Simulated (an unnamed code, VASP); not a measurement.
GePt: VASP beside the unnamed code

```
CELL_PARAMETERS angstrom
5.82752 0.00000 0.00000
0.00000 3.74439 0.00000
0.00000 0.00000 6.19068
ATOMIC_POSITIONS crystal
Ge 0.81324 0.75000 0.58743
Ge 0.18676 0.25000 0.41257
Ge 0.68676 0.25000 0.08743
Ge 0.31324 0.75000 0.91257
Pt 0.00200 0.75000 0.19294
Pt 0.99800 0.25000 0.80706
Pt 0.49800 0.25000 0.69294
Pt 0.50200 0.75000 0.30706
```

Alike in both runs: functional PBE; k mesh 6 × 10 × 6; occupations gaussian, width 0.1 eV; no spin polarisation.

The unnamed code relaxed the structure, and its values are those at the end. VASP's run is a single point on that final structure, the one shown.

|  | VASP | unnamed code |
| --- | --- | --- |
| version | VASP 6.6.1 | unnamed code |
| potentials or method | VASP PAW PBE potentials, release 64 (Ge_d, Pt) | scalar-relativistic, plane waves, PAW |
| plane-wave cutoff (eV) | 520 | 420 |
| valence electrons in the cell | 96 | 128 |

```tsv
	VASP	unnamed code	unnamed code less VASP
gap on the k mesh at the Fermi level (eV)	none	none	-
pressure (GPa)	0.0	0.0	+0.03
rms of the force components (eV/Å)	0.005	0.003	-0.0017
```

A gap of «none» marks a metal or a gap that the smearing closes. VASP's potentials hold 96 valence electrons a cell and the unnamed code's 128, so a difference there can come from the potentials and not from the codes.

Spin-orbit coupling is off throughout.

Cost of the runs:

|  | VASP | unnamed code |
| --- | --- | --- |
| wall time | not given | 121 s |
| run on | 1 core | 1 thread |
| processor | Intel Xeon 8259CL | Intel Xeon 6975P-C (Granite Rapids) |
| launch command | `mpirun -np 1 vasp_std > vasp.out` | `dft run input.yaml --threads 1 --pin off --max-ram 2560MiB --backend cpu --events-out ev --progress --plain --runs-dir out` |

Each time is that of a single run on a host shared with other jobs, which can slow it. The unnamed code's time covers its whole relaxation, of 4 steps. The unnamed code was a development build.
